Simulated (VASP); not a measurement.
A run of VASP 6.6.1 is set up as follows.

INCAR

```
SYSTEM = Cu
PREC = Accurate ; ENCUT = 600
EDIFF = 1E-6 ; ISMEAR = -1
SIGMA = 0.05 ; LREAL = .FALSE.
LASPH = .TRUE. ; NELM = 60
ALGO = Fast ; ISIF = 3
LWAVE = .FALSE. ; LCHARG = .FALSE.
GGA = PS ; IBRION = 2
NSW = 60 ; EDIFFG = -0.01
PSTRESS = 50.0
```

Contents of KPOINTS:

```
Automatic mesh
0
G
  13 12 13
  0 0 0
```

The input POSCAR:

```
Cu
1.0
   -0.0044255800      1.7884307700      1.8385346600
    1.8229069400     -0.0174867600      1.8515958300
    1.7828182100      1.7614032200      0.0226019700
Cu
1
Direct
    0.0000000000      0.0000000000      0.0000000000
```

Potentials or basis: VASP PAW PBE potentials, release 64 (Cu).

Launch:

```sh
$ cat potpaw_PBE.64/Cu/POTCAR > POTCAR
$ mpirun -np 1 vasp_std > vasp.out
```

(1) Predict the relaxed volume.

(2) Predict the band gap on the k mesh.

(3) Predict the space group after relaxing (to 0.1 Å).

(4) Estimate the relaxed cell.

Answers

(1) 11.06 Å³/atom.

(2) zero (an odd number of electrons rules out a gap without spin polarisation).

(3) Fm-3m (No. 225).

(4) a = 2.493 Å, b = 2.511 Å, c = 2.495 Å, α = 60.04°, β = 60.04°, γ = 60.08°.

Caveat: the cell is relaxed towards a set pressure, so the run minimises the enthalpy, not the energy; the PAW data sets were made with another functional, which shifts forces and pressure a little.

Timing: the PBEsol cell relaxation behind this took 7.9 min of wall time on one MPI rank of Intel Xeon 6975P-C (Granite Rapids). The host was shared with other jobs.
